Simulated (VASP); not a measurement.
# Hf (I4/mmm) in VASP: notebook

The runs below take Hf through electric field gradients, with PBE.

All numbers are computed with VASP 6.6.1; they aren't measurements. Logs are shortened: lines on timing, memory, paths and dates and some standing lists are left out, and cuts for length are marked.

## (1) The cell of the first run

It takes space group I4/mmm (No. 139, tetragonal). The conventional cell has a = 3.620 Å, b = 3.620 Å, c = 3.405 Å, α = 90.00°, β = 90.00°, γ = 90.00°. Within 4.0 Å of Hf (site symmetry 4/mmm) lie 14 Hf at 3.07 to 3.62 Å.

## (2) Electric field gradients, PBE (z stretched by -4 % at fixed volume)

The input, INCAR:

```
SYSTEM = Hf
PREC = Accurate
ENCUT = 520
EDIFF = 1E-8
ISMEAR = -1
SIGMA = 0.08
LREAL = .FALSE.
LASPH = .TRUE.
NELM = 80
ALGO = Normal
ISIF = 2
LWAVE = .FALSE.
LCHARG = .FALSE.
GGA = PE
LEFG = .TRUE.
NBANDS = 11
```

The input, KPOINTS:

```
regular mesh
0
G
  16 16 16
  0 0 0
```

The input, POSCAR:

```
Hf
1.0
   -1.8101717303      1.8101717303      1.7026548810
    1.8101717303     -1.8101717303      1.7026548810
    1.8101717303      1.8101717303     -1.7026548810
Hf
1
Direct
    0.0000000000      0.0000000000      0.0000000000
```

Potentials or basis: VASP PAW PBE potentials, release 64 (Hf_pv).

Launch:

```sh
cat potpaw_PBE.64/Hf_pv/POTCAR > POTCAR
mpirun -np 1 vasp_std > vasp.out
```

OUTCAR:

```text
SYSTEM = Hf
   PREC = Accurate
   ENCUT = 520
   EDIFF = 1E-8
   ISMEAR = -1
   LREAL = .FALSE.
   LASPH = .TRUE.
   NELM = 80
   ISIF = 2
   GGA = PE

 ion  position               nearest neighbor table
   1  0.000  0.000  0.000-

  LATTYP: Found a body centered tetragonal cell.
 ALAT       =     3.6203434606
 C/A-ratio  =     0.9406040612

  Lattice vectors:

 A1 = (  -1.8101717303,   1.8101717303,   1.7026548810)
 A2 = (   1.8101717303,  -1.8101717303,   1.7026548810)
 A3 = (   1.8101717303,   1.8101717303,  -1.7026548810)

Analysis of symmetry for initial positions (statically):
=====================================================================
 Subroutine PRICEL returns:
 Original cell was already a primitive cell.

 Routine SETGRP: Setting up the symmetry group for a
 body centered tetragonal supercell.

 Subroutine GETGRP returns: Found 16 space group operations
 (whereof 16 operations were pure point group operations)
 out of a pool of 16 trial point group operations.

The static configuration has the point symmetry D_4h.

Analysis of symmetry for dynamics (positions and initial velocities):
=====================================================================
 Subroutine PRICEL returns:
 Original cell was already a primitive cell.

 Routine SETGRP: Setting up the symmetry group for a
 body centered tetragonal supercell.

 Subroutine GETGRP returns: Found 16 space group operations
 (whereof 16 operations were pure point group operations)
 out of a pool of 16 trial point group operations.

The dynamic configuration has the point symmetry D_4h.

 Subroutine INISYM returns: Found 16 space group operations
 (whereof 16 operations are pure point group operations),
 and found     1 'primitive' translations

----------------------------------------------------------------------------------------

                                     Primitive cell

  volume of cell :      22.3165

  direct lattice vectors                    reciprocal lattice vectors
    -1.810171730  1.810171730  1.702654881     0.000000000  0.276216887  0.293659041
     1.810171730 -1.810171730  1.702654881     0.276216887  0.000000000  0.293659041
     1.810171730  1.810171730 -1.702654881     0.276216887  0.276216887  0.000000000

  length of vectors
     3.074488092  3.074488092  3.074488092     0.403151834  0.403151834  0.390629668

  position of ions in fractional coordinates (direct lattice)
     0.000000000  0.000000000  0.000000000

  ion indices of the primitive-cell ions
   primitive index   ion index
                 1           1

----------------------------------------------------------------------------------------

 KPOINTS: regular mesh

Automatic generation of k-mesh.
 Grid dimensions read from file:
 generate k-points for:   16   16   16

 Generating k-lattice:

  Cartesian coordinates                     Fractional coordinates (reciprocal lattice)
     0.000000000  0.017263555  0.018353690     0.062500000 -0.000000000  0.000000000
     0.017263555  0.000000000  0.018353690    -0.000000000  0.062500000  0.000000000
     0.017263555  0.017263555  0.000000000     0.000000000  0.000000000  0.062500000

  Length of vectors
     0.025196990  0.025196990  0.024414354

  Shift w.r.t. Gamma in fractional coordinates (k-lattice)
     0.000000000  0.000000000  0.000000000

 Subroutine IBZKPT returns following result:
 ===========================================

 Found    349 irreducible k-points:

 Following reciprocal coordinates:
            Coordinates               Weight
  0.000000  0.000000  0.000000      1.000000
  0.062500 -0.000000  0.000000      8.000000
  0.125000 -0.000000  0.000000      8.000000
  0.187500  0.000000  0.000000      8.000000
  0.250000 -0.000000  0.000000      8.000000
  0.312500 -0.000000  0.000000      8.000000
[... 16 lines left out ...]
 -0.125000  0.062500 -0.000000     16.000000
 -0.062500  0.062500  0.000000      4.000000
 [... further k-points ...]
   k-points           NKPTS =    349   k-points in BZ     NKDIM =    349   number of bands    NBANDS=     11
   number of dos      NEDOS =    301   number of ions     NIONS =      1
   total plane-waves  NPLWV =  13824
   dimension x,y,z NGX =    24 NGY =   24 NGZ =   24
   dimension x,y,z NGXF=    48 NGYF=   48 NGZF=   48
   ions per type =               1
   NGX,Y,Z   is equivalent  to a cutoff of  12.98, 12.98, 12.98 a.u.
   NGXF,Y,Z  is equivalent  to a cutoff of  25.95, 25.95, 25.95 a.u.
 SYSTEM =  Hf
   PREC   = accura    normal or accurate (medium, high low for compatibility)
   ISTART =      0    job   : 0-new  1-cont  2-samecut
   ICHARG =      2    charge: 1-file 2-atom 10-const
   ISPIN  =      1    spin polarized calculation?
   LNONCOLLINEAR =      F non collinear calculations
   LSORBIT =      F    spin-orbit coupling
   LASPH  =      T    aspherical Exc in radial PAW
   ENCUT  =  520.0 eV  38.22 Ry    6.18 a.u.   5.72  5.72  5.72*2*pi/ulx,y,z
   NELM   =     80;   NELMIN=  2; NELMDL= -5     # of ELM steps
   EDIFF  = 0.1E-07   stopping-criterion for ELM
   LREAL  =      F    real-space projection
   EDIFFG = 0.1E-06   stopping-criterion for IOM
   NSW    =      0    number of steps for IOM
   IBRION =     -1    ionic relax: 0-MD 1-quasi-New 2-CG
   NFREE  =      0    steps in history (QN), initial steepest desc. (CG)
   ISIF   =      2    stress and relaxation
   ISYM   =      2    0-nonsym 1-usesym 2-fastsym
   POTIM  = 0.5000    time-step for ionic-motion
   TEBEG  =    0.0;   TEEND  =   0.0 temperature during run
   PSTRESS=    0.0 pullay stress
   NELECT =      10.0000    total number of electrons
   NUPDOWN=      -1.0000    fix difference up-down
   EMIN   =  10.00;   EMAX   =-10.00  energy-range for DOS
   EFERMI =   0.00;   METHOD = LEGACY
   ISMEAR =    -1;   SIGMA  =   0.08  broadening in eV -4-tet -1-fermi 0-gaus
   EFERMI_NEDOS =   21; number of points for ismear=-14 and -15
   IALGO  =     38    algorithm
   IMIX   =      4    mixing-type and parameters
     AMIX     =   0.40;   BMIX     =  1.00
     AMIX_MAG =   1.60;   BMIX_MAG =  1.00
  volume/ion in A,a.u.               =      22.32       150.60
  Fermi-wavevector in a.u.,A,eV,Ry     =   1.252755  2.367363 21.352913  1.569395
  Thomas-Fermi vector in A             =   2.386640
   LORBIT       =      0    0 simple, 1 ext, 2 COOP (PROOUT), +10 PAW based schemes
   GGA     = PE    functional components
   LHFCALC =     F    Hartree Fock is set to
   AEXX    =    0.0000 exact exchange contribution
   IVDW    =     0    specifies the selected vdW correction
   LEPSILON=     F    determine dielectric tensor
   LRPA    =     F    only Hartree local field effects (RPA)
 non-spin polarized calculation
  energy-cutoff  :      520.00
  volume of cell :       22.32
 maximum number of plane-waves:       619
   NGX = 11   NGY = 11   NGZ = 11

 number of electron      10.0000000 magnetization

 number of electron       9.9999999 magnetization

 Free energy of the ion-electron system (eV)
  ---------------------------------------------------
  ext. energy  EPLUGINS =         0.00000000
  ---------------------------------------------------
  free energy    TOTEN  =        -9.77220677 eV

  energy without entropy =       -9.73162190  energy(sigma->0) =       -9.75191434

 E-fermi :   4.6074     XC(G=0): -11.2946

 val. band max:        4.6055606742   @ k =   0.1875   0.1875   0.0000
 cond. band min:       4.6146994382   @ k =   0.3750   0.1875   0.1250
 fundamental gap:      0.0091387639
 Fermi energy:         4.6073756931

 k-point     1 :       0.0000    0.0000    0.0000
  band No.  band energies     occupation
      1     -25.2379      2.00000
      2     -25.2379      2.00000
      3     -25.2309      2.00000
      4      -2.4526      2.00000
      5       5.6833      0.00000
      6       6.3897      0.00000
      7       6.3897      0.00000
      8       8.3908      0.00000
      9       9.3664      0.00000
     10      17.5861      0.00000
     11      17.5861      0.00000

 k-point     2 :       0.0625   -0.0000    0.0000
  band No.  band energies     occupation
      1     -25.2682      2.00000
      2     -25.2488      2.00000
      3     -25.2352      2.00000
      4      -2.3038      2.00000
      5       5.6929      0.00000
      6       6.3350      0.00000
      7       6.4098      0.00000
      8       8.3722      0.00000
      9       9.2251      0.00000
     10      17.8693      0.00000
     11      17.8743      0.00000

 k-point     3 :       0.1250   -0.0000    0.0000
  band No.  band energies     occupation
      1     -25.3627      2.00000
      2     -25.2795      2.00000
      3     -25.2382      2.00000
      4      -1.8732      2.00000
      5       5.5464      0.00002
      6       6.1156      0.00000
      7       6.6785      0.00000
      8       8.3528      0.00000
      9       8.9883      0.00000
     10      17.8607      0.00000
     11      18.4146      0.00000

 k-point     4 :       0.1875    0.0000    0.0000
  band No.  band energies     occupation
      1     -25.5015      2.00000
      2     -25.3252      2.00000
      3     -25.2422      2.00000
      4      -1.2094      2.00000
      5       5.1978      0.00125
      6       5.6928      0.00000
      7       7.3127      0.00000
      8       8.4408      0.00000
      9       8.8867      0.00000
     10      17.8587      0.00000
     11      18.5761      0.00000

 k-point     5 :       0.2500   -0.0000    0.0000
  band No.  band energies     occupation
      1     -25.6609      2.00000
      2     -25.3785      2.00000
      3     -25.2469      2.00000
      4      -0.4060      2.00000
      5       4.7916      0.18177
      6       5.2258      0.00088
      7       8.2267      0.00000
      8       8.6484      0.00000
      9       8.9708      0.00000
     10      17.8301      0.00000
     11      17.9283      0.00000
[... 211 lines left out ...]
 k-point    21 :      -0.2500    0.0625    0.0000
  band No.  band energies     occupation
      1     -25.5894      2.00000
      2     -25.3497      2.00000
      3     -25.2520      2.00000
      4      -0.7501      2.00000
      5       4.9722      0.02070
      6       5.4035      0.00010
      7       7.8768      0.00000
      8       8.2811      0.00000
      9       9.1568      0.00000
     10      17.8525      0.00000
     11      18.3128      0.00000

 k-point    22 :      -0.1875    0.0625   -0.0000
  band No.  band energies     occupation
      1     -25.4460      2.00000
      2     -25.2961      2.00000
      3     -25.2471      2.00000
      4      -1.4900      2.00000
      5       5.3445      0.00020
      6       5.8690      0.00000
      7       7.1605      0.00000
      8       8.0598      0.00000
      9       9.1639      0.00000
     10      17.8595      0.00000
     11      18.6477      0.00000

 k-point    23 :      -0.1250    0.0625   -0.0000
  band No.  band energies     occupation
      1     -25.3339      2.00000
      2     -25.2566      2.00000
      3     -25.2425      2.00000
      4      -2.0326      2.00000
      5       5.5957      0.00001
      6       6.1683      0.00000
      7       6.7192      0.00000
      8       8.0966      0.00000
      9       9.2473      0.00000
     10      17.8609      0.00000
     11      18.0862      0.00000

 k-point    24 :      -0.0625    0.0625    0.0000
  band No.  band energies     occupation
      1     -25.2717      2.00000
      2     -25.2402      2.00000
      3     -25.2372      2.00000
      4      -2.3135      2.00000
      5       5.6645      0.00000
      6       6.3016      0.00000
      7       6.5274      0.00000
      8       8.2355      0.00000
      9       9.3400      0.00000
     10      17.7328      0.00000
     11      17.8619      0.00000

 [... further k-points ...]
[... 5 lines left out ...]
  --------------------------------------------------------------------------------------
  -------------------------------------------------------------------------------------
  Total        0.1221481      0.1221481     -0.3234287      0.0000000     -0.0000000      0.0000000
  in kB        8.7694279      8.7694279    -23.2200420      0.0000000     -0.0000000      0.0000000
  external PRESSURE =      -1.8937287 kB  Pullay stress =       0.0000000 kB

 VOLUME and BASIS-vectors are now :
 -----------------------------------------------------------------------------
  energy-cutoff  :      520.00
  volume of cell :       22.32
      direct lattice vectors                 reciprocal lattice vectors
    -1.810171730  1.810171730  1.702654881     0.000000000  0.276216887  0.293659041
     1.810171730 -1.810171730  1.702654881     0.276216887  0.000000000  0.293659041
     1.810171730  1.810171730 -1.702654881     0.276216887  0.276216887  0.000000000

 POSITION                                       TOTAL-FORCE (eV/Angst)
 -----------------------------------------------------------------------------------
      0.00000      0.00000      0.00000         0.000000      0.000000      0.000000
 -----------------------------------------------------------------------------------
    total drift:                               -0.000000      0.000000     -0.000000

  FREE ENERGIE OF THE ION-ELECTRON SYSTEM (eV)
  ---------------------------------------------------
  free  energy   TOTEN  =        -9.7722067702 eV

  energy  without entropy=       -9.7316219043  energy(sigma->0) =       -9.75191434

 Electric field gradients (V/A^2)
---------------------------------------------------------------------
 ion       V_xx      V_yy      V_zz      V_xy      V_xz      V_yz
---------------------------------------------------------------------
   1      -4.276    -4.276     8.552    -0.000    -0.000    -0.000
---------------------------------------------------------------------

 Electric field gradients after diagonalization (V/A^2)
 (convention: |V_zz| > |V_xx| > |V_yy|)
----------------------------------------------------------------------
 ion       V_xx      V_yy      V_zz     asymmetry (V_yy - V_xx)/ V_zz
----------------------------------------------------------------------
   1      -4.277    -4.276     8.552       0.000
----------------------------------------------------------------------

           NMR quadrupolar parameters

 Cq : quadrupolar parameter    Cq=e*Q*V_zz/h
 eta: asymmetry parameters     (V_yy - V_xx)/ V_zz
 Q  : nuclear electric quadrupole moment in mb (millibarn)
----------------------------------------------------------------------
 ion       Cq(MHz)       eta       Q (mb)
----------------------------------------------------------------------
   1       0.021       0.000       1.000
----------------------------------------------------------------------
```

Run time: 91 s. Hardware: 1 thread of Intel Xeon 6975P-C, shared host; peak memory 0.21 GiB.

What came out:

| Quantity | Value |
| --- | --- |
| Free energy | -9.7722 eV |
| Pressure | -0.2 GPa |
| Band gap on the k mesh | zero (band 5 reaches 5.99 eV, above the bottom of band 6 at 3.85 eV) |

Electric field gradients, principal values (V/Å²):
```tsv
atom	least	middle	greatest (by size)
1 Hf	-4.276	-4.277	8.552
```

Caveat: without QUAD_EFG the Cq values of the log hold for a quadrupole moment of 1 mb, not for the nuclei; spin-orbit coupling is left out, which moves the levels of the heavy elements.

[end of part 1 of 2]
